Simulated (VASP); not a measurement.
Here is a VASP 6.6.1 calculation.

The input INCAR:

```
PREC = Accurate
ENCUT = 520
EDIFF = 1E-6
ISMEAR = 0
SIGMA = 0.02
LREAL = False
LASPH = True
NELM = 150
ALGO = Normal
ISIF = 2
LWAVE = False
LCHARG = True
LMAXMIX = 4
LDAU = True
LDAUTYPE = 2
LDAUL = 2 -1
LDAUU = 3.9 0
LDAUJ = 0 0
LDAUPRINT = 1
GGA = PE
LELF = True
LVHAR = True
NBANDS = 20
```

Contents of KPOINTS:

```
Automatic mesh
0
Gamma
  12 12 12
```

Contents of POSCAR:

```
MnO2
1.0
    1.4472321903      0.8355598946      4.6442533328
   -1.4472321903      0.8355598946      4.6442533328
    0.0000000000     -1.6711197893      4.6442533328
Mn O
1 2
Direct
    0.0000000000      0.0000000000      0.0000000000
    0.2643644900      0.2643644900      0.2643644900
    0.7356355100      0.7356355100      0.7356355100
```

Potentials or basis: VASP PAW PBE potentials, release 64 (Mn_pv, O).

Command:

```sh
$ cat potpaw_PBE.64/Mn_pv/POTCAR potpaw_PBE.64/O/POTCAR > POTCAR
$ mpirun -np 1 vasp_std > vasp.out
```

Q: Estimate the largest force.

A: 0.707 eV/Å.

Q: What does it give for the pressure?

A: -8.3 GPa.

Q: Predict the band gap on the k mesh.

A: Zero (an odd number of electrons rules out a gap without spin polarisation).

Forces in eV/Å, atoms in the order of the input:
```
Mn   0.000  0.000  0.000
O    0.000  0.000  0.707
O    0.000  0.000 -0.707
```

Caveat: the cell stands under tension; an odd number of electrons without spin polarisation forces a metal; a magnetic or distorted state may lie lower; the run has no spin polarisation; U without spin polarisation on a metal has little footing. Spin polarisation is off, so any magnetic state and its effect on volume and gap are missing.

Cost: the PBE+U single point behind this (3 atoms in its input) took 16 min on one MPI rank of Intel Xeon Platinum 8488C (Sapphire Rapids). The host was shared, so the time is rough.
